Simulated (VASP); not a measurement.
# CaSe (I4/mmm) in VASP: further runs

The runs below take CaSe through single point, with HSE06.

Everything below comes from runs of VASP 6.6.1. Logs are shortened: lines on timing, memory, paths and dates and some standing lists are left out, and cuts for length are marked.

## (1) The cell of the first run

Symmetry: I4/mmm, No. 139, tetragonal system. The conventional cell has a = 4.323 Å, b = 4.323 Å, c = 5.876 Å, α = 90.00°, β = 90.00°, γ = 90.00°. Within 3.9 Å of Ca (site symmetry 4/mmm) lie 6 Se at 2.94 to 3.06 Å. Se (site symmetry 4/mmm) has 6 Ca at 2.94 to 3.06 Å within 3.9 Å.

## (2) Single point, HSE06 (epitaxial xy strain +3.0%)

POSCAR reads:

```
CaSe
1.0
    0.0000000000      3.0565611637      2.9378032962
    3.0565611637      0.0000000000      2.9378032962
    3.0565611637      3.0565611637      0.0000000000
Ca Se
1 1
Direct
    0.0000000000      0.0000000000      0.0000000000
    0.5000000000      0.5000000000      0.5000000000
```

INCAR.step1 reads:

```
SYSTEM = CaSe
PREC = Accurate
ENCUT = 520
EDIFF = 1E-5
ISMEAR = 0
SIGMA = 0.01
LREAL = .FALSE.
LASPH = .TRUE.
NELM = 100
ALGO = Normal
ISIF = 2
LWAVE = .TRUE.
LCHARG = .FALSE.
GGA = PE
NBANDS = 15
KPAR = 2
```

INCAR.step2 reads:

```
SYSTEM = CaSe
PREC = Accurate
ENCUT = 520
EDIFF = 1E-6
ISMEAR = 0
SIGMA = 0.01
LREAL = .FALSE.
LASPH = .TRUE.
NELM = 100
ALGO = Normal
ISIF = 2
LWAVE = .FALSE.
LCHARG = .FALSE.
GGA = PE
LHFCALC = .TRUE.
HFSCREEN = 0.2079
PRECFOCK = Normal
ISTART = 1
NBANDS = 15
KPAR = 2
```

KPOINTS reads:

```
Automatic mesh
0
G
  6 6 6
  0 0 0
```

Potentials or basis: VASP PAW PBE potentials, release 64 (Ca_sv, Se).

On the command line:

```sh
> cat potpaw_PBE.64/Ca_sv/POTCAR potpaw_PBE.64/Se/POTCAR > POTCAR
> cp INCAR.step1 INCAR
> mpirun -np 2 vasp_std > vasp.out
> cp INCAR.step2 INCAR
> mpirun -np 2 vasp_std > vasp.out
```

OUTCAR:

```text
SYSTEM = CaSe
   PREC = Accurate
   ENCUT = 520
   EDIFF = 1E-6
   ISMEAR = 0
   LREAL = .FALSE.
   LASPH = .TRUE.
   NELM = 100
   ISIF = 2
   GGA = PE
   LHFCALC = .TRUE.
   HFSCREEN = 0.2079
   PRECFOCK = Normal
   ISTART = 1

 ion  position               nearest neighbor table
   1  0.000  0.000  0.000-   2 2.94   2 2.94
   2  0.500  0.500  0.500-   1 2.94   1 2.94

  LATTYP: Found a body centered tetragonal cell.
 ALAT       =     4.3226302519
 C/A-ratio  =     1.3592665229

  Lattice vectors:

 A1 = (   0.0000000000,  -3.0565611637,  -2.9378032962)
 A2 = (   0.0000000000,   3.0565611637,  -2.9378032962)
 A3 = (   3.0565611637,   0.0000000000,   2.9378032962)

Analysis of symmetry for initial positions (statically):
=====================================================================
 Subroutine PRICEL returns:
 Original cell was already a primitive cell.

 Routine SETGRP: Setting up the symmetry group for a
 body centered tetragonal supercell.

 Subroutine GETGRP returns: Found 16 space group operations
 (whereof 16 operations were pure point group operations)
 out of a pool of 16 trial point group operations.

The static configuration has the point symmetry D_4h.

Analysis of symmetry for dynamics (positions and initial velocities):
=====================================================================
 Subroutine PRICEL returns:
 Original cell was already a primitive cell.

 Routine SETGRP: Setting up the symmetry group for a
 body centered tetragonal supercell.

 Subroutine GETGRP returns: Found 16 space group operations
 (whereof 16 operations were pure point group operations)
 out of a pool of 16 trial point group operations.

The dynamic configuration has the point symmetry D_4h.

 Subroutine INISYM returns: Found 16 space group operations
 (whereof 16 operations are pure point group operations),
 and found     1 'primitive' translations

----------------------------------------------------------------------------------------

                                     Primitive cell

  volume of cell :      54.8932

  direct lattice vectors                    reciprocal lattice vectors
     0.000000000  3.056561164  2.937803296    -0.163582527  0.163582527  0.170195193
     3.056561164  0.000000000  2.937803296     0.163582527 -0.163582527  0.170195193
     3.056561164  3.056561164  0.000000000     0.163582527  0.163582527 -0.170195193

  length of vectors
     4.239487511  4.239487511  4.322630252     0.287201829  0.287201829  0.287201829

  position of ions in fractional coordinates (direct lattice)
     0.000000000  0.000000000  0.000000000
     0.500000000  0.500000000  0.500000000

  ion indices of the primitive-cell ions
   primitive index   ion index
                 1           1
                 2           2

----------------------------------------------------------------------------------------

 KPOINTS: Automatic mesh

Automatic generation of k-mesh.
 Grid dimensions read from file:
 generate k-points for:    6    6    6

 Generating k-lattice:

  Cartesian coordinates                     Fractional coordinates (reciprocal lattice)
    -0.027263755  0.027263755  0.028365866     0.166666667 -0.000000000  0.000000000
     0.027263755 -0.027263755  0.028365866    -0.000000000  0.166666667  0.000000000
     0.027263755  0.027263755 -0.028365866     0.000000000  0.000000000  0.166666667

  Length of vectors
     0.047866971  0.047866971  0.047866971

  Shift w.r.t. Gamma in fractional coordinates (k-lattice)
     0.000000000  0.000000000  0.000000000

 Subroutine IBZKPT returns following result:
 ===========================================

 Found     30 irreducible k-points:

 Following reciprocal coordinates:
            Coordinates               Weight
  0.000000  0.000000  0.000000      1.000000
  0.166667  0.000000  0.000000      8.000000
  0.333333  0.000000  0.000000      8.000000
  0.500000  0.000000  0.000000      4.000000
  0.166667  0.166667  0.000000      2.000000
  0.333333  0.166667  0.000000      8.000000
[... 16 lines left out ...]
  0.333333  0.000000  0.333333      4.000000
  0.500000  0.000000  0.333333     16.000000
 [... further k-points ...]
   k-points           NKPTS =     30   k-points in BZ     NKDIM =    216   number of bands    NBANDS=     15
   number of dos      NEDOS =    301   number of ions     NIONS =      2
   total plane-waves  NPLWV =  32768
   dimension x,y,z NGX =    32 NGY =   32 NGZ =   32
   dimension x,y,z NGXF=    64 NGYF=   64 NGZF=   64
   ions per type =               1   1
   NGX,Y,Z   is equivalent  to a cutoff of  12.55, 12.55, 12.31 a.u.
   NGXF,Y,Z  is equivalent  to a cutoff of  25.10, 25.10, 24.61 a.u.
 SYSTEM =  CaSe
   PREC   = accura    normal or accurate (medium, high low for compatibility)
   ISTART =      1    job   : 0-new  1-cont  2-samecut
   ICHARG =      0    charge: 1-file 2-atom 10-const
   ISPIN  =      1    spin polarized calculation?
   LNONCOLLINEAR =      F non collinear calculations
   LSORBIT =      F    spin-orbit coupling
   LASPH  =      T    aspherical Exc in radial PAW
   ENCUT  =  520.0 eV  38.22 Ry    6.18 a.u.   7.88  7.88  8.04*2*pi/ulx,y,z
   NELM   =    100;   NELMIN=  2; NELMDL=  0     # of ELM steps
   EDIFF  = 0.1E-05   stopping-criterion for ELM
   LREAL  =      F    real-space projection
   EDIFFG = 0.1E-04   stopping-criterion for IOM
   NSW    =      0    number of steps for IOM
   IBRION =     -1    ionic relax: 0-MD 1-quasi-New 2-CG
   NFREE  =      0    steps in history (QN), initial steepest desc. (CG)
   ISIF   =      2    stress and relaxation
   ISYM   =      3    0-nonsym 1-usesym 2-fastsym
   POTIM  = 0.5000    time-step for ionic-motion
   TEBEG  =    0.0;   TEEND  =   0.0 temperature during run
   PSTRESS=    0.0 pullay stress
   NELECT =      16.0000    total number of electrons
   NUPDOWN=      -1.0000    fix difference up-down
   EMIN   =  10.00;   EMAX   =-10.00  energy-range for DOS
   EFERMI =   0.00;   METHOD = LEGACY
   ISMEAR =     0;   SIGMA  =   0.01  broadening in eV -4-tet -1-fermi 0-gaus
   EFERMI_NEDOS =   21; number of points for ismear=-14 and -15
   IALGO  =     38    algorithm
   IMIX   =      1    mixing-type and parameters
     AMIX     =   0.40;   BMIX     =  1.00
     AMIX_MAG =   1.60;   BMIX_MAG =  1.00
  volume/ion in A,a.u.               =      27.45       185.22
  Fermi-wavevector in a.u.,A,eV,Ry     =   1.085447  2.051197 16.030312  1.178195
  Thomas-Fermi vector in A             =   2.221561
   LORBIT       =      0    0 simple, 1 ext, 2 COOP (PROOUT), +10 PAW based schemes
   GGA     = PE    functional components
   LHFCALC =     T    Hartree Fock is set to
   PRECFOCK=normal    Normal, Fast or Accurate (Low or Medium for compatibility)
   ENCUT4O =  -1.0   cutoff for four orbital integrals eV
   NKREDX  =     1    reduce k-point grid by
   NKREDY  =     1    reduce k-point grid by
   NKREDZ  =     1    reduce k-point grid by
   AEXX    =    0.2500 exact exchange contribution
   HFSCREEN=    0.2079 screening length (either q_TF or 0.3 A-1)
   HFSCREENC=   0.2079 screening length for correlation (either q_TF or 0.3 A-1)
   ENCUTFOCK=  -1.0 apply spherical cutoff to Coloumb kernel
   IVDW    =     0    specifies the selected vdW correction
   LEPSILON=     F    determine dielectric tensor
   LRPA    =     F    only Hartree local field effects (RPA)
 non-spin polarized calculation
 Gauss-broadening in eV      SIGMA  =   0.01
  energy-cutoff  :      520.00
  volume of cell :       54.89
 maximum number of plane-waves:      1506
  NGX = 24; NGY = 24; NGZ = 28

 number of electron      16.0000002 magnetization

 Free energy of the ion-electron system (eV)
  ---------------------------------------------------
  ext. energy  EPLUGINS =         0.00000000
  ---------------------------------------------------
  free energy    TOTEN  =       -10.65928680 eV

  energy without entropy =      -10.65928680  energy(sigma->0) =      -10.65928680

 E-fermi :   1.6656     XC(G=0):  -7.4327

 val. band max:        1.4835375230   @ k =   0.0000   0.0000   0.0000
 cond. band min:       4.5824220426   @ k =   0.5000   0.5000   0.0000
 fundamental gap:      3.0988845196
 Fermi energy:         1.6656360224

 k-point     1 :       0.0000    0.0000    0.0000
  band No.  band energies     occupation
      1     -41.5189      2.00000
      2     -21.0300      2.00000
      3     -21.0300      2.00000
      4     -21.0233      2.00000
      5     -11.2165      2.00000
      6       1.4642      2.00000
      7       1.4835      2.00000
      8       1.4835      2.00000
      9       5.3953      0.00000
     10       6.3407      0.00000
     11       6.3407      0.00000
     12       6.6150      0.00000
     13       6.9478      0.00000
     14       7.1430      0.00000
     15      12.1063      0.00000

 k-point     2 :       0.1667    0.0000    0.0000
  band No.  band energies     occupation
      1     -41.5176      2.00000
      2     -21.0526      2.00000
      3     -21.0320      2.00000
      4     -21.0259      2.00000
      5     -11.0580      2.00000
      6       0.3094      2.00000
      7       1.1272      2.00000
      8       1.1316      2.00000
      9       6.0624      0.00000
     10       6.7392      0.00000
     11       6.8559      0.00000
     12       7.0949      0.00000
     13       7.5977      0.00000
     14       7.8534      0.00000
     15      12.3707      0.00000
[... 365 lines left out ...]
      3     -21.0471      2.00000
      4     -21.0462      2.00000
      5     -10.7383      2.00000
      6      -1.0156      2.00000
      7       0.6530      2.00000
      8       0.7593      2.00000
      9       4.9457      0.00000
     10       7.2045      0.00000
     11       7.7102      0.00000
     12       8.6925      0.00000
     13       8.7252      0.00000
     14       9.6484      0.00000
     15      11.5623      0.00000

 k-point    24 :       0.5000    0.0000    0.3333
  band No.  band energies     occupation
      1     -41.5125      2.00000
      2     -21.0951      2.00000
      3     -21.0607      2.00000
      4     -21.0477      2.00000
      5     -10.6093      2.00000
      6      -1.0976      2.00000
      7       0.0082      2.00000
      8       0.4999      2.00000
      9       5.3491      0.00000
     10       7.9624      0.00000
     11       8.3289      0.00000
     12       8.6649      0.00000
     13       8.8624      0.00000
     14       8.9650      0.00000
     15      11.5449      0.00000

 [... further k-points ...]

------------------------ aborting loop because EDIFF is reached ----------------------------------------

  FORCE on cell =-STRESS in cart. coord.  units (eV):
  Direction    XX          YY          ZZ          XY          YZ          ZX
  --------------------------------------------------------------------------------------
  -------------------------------------------------------------------------------------
  Total       -1.0019679     -1.0019679      0.0732234      0.0000000     -0.0000000      0.0000000
  in kB      -29.2445879    -29.2445879      2.1371813      0.0000000     -0.0000000      0.0000000
  external PRESSURE =     -18.7839982 kB  Pullay stress =       0.0000000 kB

 VOLUME and BASIS-vectors are now :
 -----------------------------------------------------------------------------
  energy-cutoff  :      520.00
  volume of cell :       54.89
      direct lattice vectors                 reciprocal lattice vectors
     0.000000000  3.056561164  2.937803296    -0.163582527  0.163582527  0.170195193
     3.056561164  0.000000000  2.937803296     0.163582527 -0.163582527  0.170195193
     3.056561164  3.056561164  0.000000000     0.163582527  0.163582527 -0.170195193

 POSITION                                       TOTAL-FORCE (eV/Angst)
 -----------------------------------------------------------------------------------
      0.00000      0.00000      0.00000         0.000000      0.000000      0.000000
      3.05656      3.05656      2.93780        -0.000000      0.000000     -0.000000
 -----------------------------------------------------------------------------------
    total drift:                                0.000001     -0.000000      0.000002

  FREE ENERGIE OF THE ION-ELECTRON SYSTEM (eV)
  ---------------------------------------------------
  free  energy   TOTEN  =       -10.6592868026 eV

  energy  without entropy=      -10.6592868026  energy(sigma->0) =      -10.65928680
```

Wall time 28 min (2 MPI ranks of AMD EPYC 9R45 (Zen 5), shared host); peak memory 0.29 GiB.

Results:

```yaml
Free_energy: -10.6593 eV
Pressure: -1.9 GPa
Band_gap_on_the_k_mesh: 3.10 eV (least direct gap 3.91 eV)
```

Caveat: the cell differs from its parent crystal (epitaxial xy strain +3.0%); the PAW data sets were made with another functional, which shifts forces and pressure a little. A k mesh can miss the band edges.

## (3) Single point, HSE06 (epitaxial xy strain +4.0%)

POSCAR reads:

```
CaSe
1.0
    0.0000000000      3.0862365148      2.9283868856
    3.0862365148      0.0000000000      2.9283868856
    3.0862365148      3.0862365148      0.0000000000
Ca Se
1 1
Direct
    0.0000000000      0.0000000000      0.0000000000
    0.5000000000      0.5000000000      0.5000000000
```

INCAR.step1 reads:

```
SYSTEM = CaSe
PREC = Accurate
ENCUT = 520
EDIFF = 1E-5
ISMEAR = 0
SIGMA = 0.01
LREAL = .FALSE.
LASPH = .TRUE.
NELM = 60
ALGO = Normal
ISIF = 2
LWAVE = .TRUE.
NBANDS = 15
GGA = PE
KPAR = 2
```

INCAR.step2 reads:

```
SYSTEM = CaSe
PREC = Accurate
ENCUT = 520
EDIFF = 1E-7
ISMEAR = 0
SIGMA = 0.01
LREAL = .FALSE.
LASPH = .TRUE.
NELM = 60
ALGO = Normal
ISIF = 2
LWAVE = .FALSE.
LCHARG = .TRUE.
GGA = PE
LHFCALC = .TRUE.
HFSCREEN = 0.2079
PRECFOCK = Normal
LVHAR = .TRUE.
NBANDS = 15
ISTART = 1
KPAR = 2
```

KPOINTS is that of step 2.

Potentials or basis: VASP PAW PBE potentials, release 64 (Ca_sv, Se).

On the command line:

```sh
> cat potpaw_PBE.64/Ca_sv/POTCAR potpaw_PBE.64/Se/POTCAR > POTCAR
> cp INCAR.step1 INCAR
> mpirun -np 2 vasp_std > vasp.out
> cp INCAR.step2 INCAR
> mpirun -np 2 vasp_std > vasp.out
```

It took 32 min on 2 MPI ranks of AMD EPYC 9R45 (Zen 5), shared host; peak memory 0.29 GiB.

It converged, with:

| Item | Value |
| --- | --- |
| Free energy | -10.6370 eV |
| Pressure | -2.4 GPa |
| Band gap on the k mesh | 3.12 eV (least direct gap 3.80 eV) |

Stress tensor (GPa, compression positive):
```
-3.72  0.00  0.00
 0.00 -3.72  0.00
 0.00  0.00  0.21
```

Levels at points of the mesh, in eV from the valence-band top:
| k point | band 5 | band 6 | band 7 | band 8 | band 9 | band 10 | band 11 | band 12 |
| --- | --- | --- | --- | --- | --- | --- | --- | --- |
| (0.00, 0.00, 0.00) | -12.65 | -0.03 | 0.00 | 0.00 | 3.80 | 4.83 | 4.83 | 5.19 |
| (0.50, 0.00, 0.00) | -11.99 | -3.30 | -1.11 | -1.11 | 5.23 | 6.75 | 6.88 | 6.97 |
| (0.50, 0.50, 0.00) | -12.04 | -2.50 | -1.09 | -1.09 | 3.12 | 5.65 | 6.44 | 7.37 |
| (0.50, 0.00, 0.50) | -12.09 | -2.63 | -0.99 | -0.82 | 3.17 | 5.66 | 6.36 | 7.29 |

Caveat: the cell differs from its parent crystal (epitaxial xy strain +4.0%); the PAW data sets were made with another functional, which shifts forces and pressure a little. A k mesh can miss the band edges.
